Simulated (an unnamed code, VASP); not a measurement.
ZnF2 in VASP and in the unnamed code

Contents of POSCAR:

```
ZnF2
1.0
    4.6813470700      0.0000000000      0.0000000000
    0.0000000000      5.6562405300      0.0000000000
    0.0000000000      0.0000000000      5.1428861600
Zn F
4 8
Direct
    0.5000000000      0.6626279900      0.7500000000
    0.0000000000      0.8373720100      0.2500000000
    0.5000000000      0.3373720100      0.2500000000
    0.0000000000      0.1626279900      0.7500000000
    0.7314807500      0.6114703800      0.0805866800
    0.2314807500      0.8885296200      0.9194133200
    0.7685192500      0.8885296200      0.5805866800
    0.2685192500      0.6114703800      0.4194133200
    0.7314807500      0.3885296200      0.5805866800
    0.2314807500      0.1114703800      0.4194133200
    0.7685192500      0.1114703800      0.0805866800
    0.2685192500      0.3885296200      0.9194133200
```

The input INCAR.step1:

```
SYSTEM = ZnF2
ALGO = Normal
EDIFF = 1E-4
ENCUT = 520
GGA = PE
ISMEAR = -1
LASPH = .True.
LCHARG = .False.
LREAL = .False.
LWAVE = .True.
NBANDS = 64
NELM = 100
PREC = Accurate
SIGMA = 0.02
```

Contents of INCAR.step2:

```
SYSTEM = ZnF2
ALGO = Normal
EDIFF = 1E-8
ENCUT = 520
ISIF = 2
ISMEAR = -1
ISTART = 1
LASPH = .True.
LCHARG = .False.
LEFG = .True.
LMIXTAU = .True.
LREAL = .False.
LWAVE = .False.
METAGGA = R2SCAN
NBANDS = 64
NELM = 100
PREC = Accurate
SIGMA = 0.02
```

KPOINTS

```
k-points
0
Gamma
  5 4 5
  0 0 0
```

Input for the unnamed code:

```yaml
crystal:
  lattice:
    - [4.68134707, 0.0, 0.0]
    - [0.0, 5.65624053, 0.0]
    - [0.0, 0.0, 5.14288616]
  atoms:
    - { symbol: Zn, position: [0.5, 0.66262799, 0.75] }
    - { symbol: Zn, position: [0.0, 0.83737201, 0.25] }
    - { symbol: Zn, position: [0.5, 0.33737201, 0.25] }
    - { symbol: Zn, position: [0.0, 0.16262799, 0.75] }
    - { symbol: F, position: [0.73148075, 0.61147038, 0.08058668] }
    - { symbol: F, position: [0.23148075, 0.88852962, 0.91941332] }
    - { symbol: F, position: [0.76851925, 0.88852962, 0.58058668] }
    - { symbol: F, position: [0.26851925, 0.61147038, 0.41941332] }
    - { symbol: F, position: [0.73148075, 0.38852962, 0.58058668] }
    - { symbol: F, position: [0.23148075, 0.11147038, 0.41941332] }
    - { symbol: F, position: [0.76851925, 0.11147038, 0.08058668] }
    - { symbol: F, position: [0.26851925, 0.38852962, 0.91941332] }
kpoints:
  mp_grid: { grid: [5, 4, 5] }
scf:
  occupations: { method: fermi_dirac, width: 0.02 }
hamiltonian:
  xc: r2scan
  pseudopotentials: { kind: paw }
output:
  forces: true
  stress: true
  populations: true
  efg: { quadrupole_moments_barn: { Zn: 0.122 }, contact_densities: true }
  write_density: true
  write_potential: true
  elf: true
  volumetric_format: npy
```

Alike in both runs: task electric field gradients; functional r2SCAN; k mesh 5 × 4 × 5; occupations fermi-dirac, width 0.02 eV; no spin polarisation.

|  | VASP | unnamed code |
| --- | --- | --- |
| version | VASP 6.6.1 | unnamed code |
| potentials or method | VASP PAW PBE potentials, release 64 (Zn, F) | plane-wave PAW, scalar-relativistic |
| plane-wave cutoff (eV) | 520 | 500 |
| valence electrons in the cell | 104 | 104 |

|  | VASP | unnamed code | unnamed code less VASP |
| --- | --- | --- | --- |
| gap on the k mesh at the Fermi level (eV) | 4.36 | 4.42 | +0.060 |
| pressure (GPa) | 0.4 | -0.3 | -0.65 |
| rms of the force components (eV/Å) | 0.004 | 0.007 | +0.0026 |
| size of Vzz on the site where it differs most (V/Å²) | 10.0 | 9.7 | -0.37 |

VASP's potentials were made for PBE, not for r2SCAN. Atom by atom the forces differ by 0.007 eV/Å (rms over components). The functional is the same, so the differences come from potentials, cutoffs and numerics.

Cost of the runs:

- unnamed code: 47 s of wall time on 1 thread of an AMD EPYC 7R43 (Zen 3), started by `dft run input.yaml --threads 1 --pin off --max-ram 2560MiB --backend cpu --events-out ev --progress --plain --runs-dir out`.

Each run was timed once on a host shared with other jobs, which can slow it. A time includes anything else that the run computed. The unnamed code was a development build. These times show the scale of the cost.
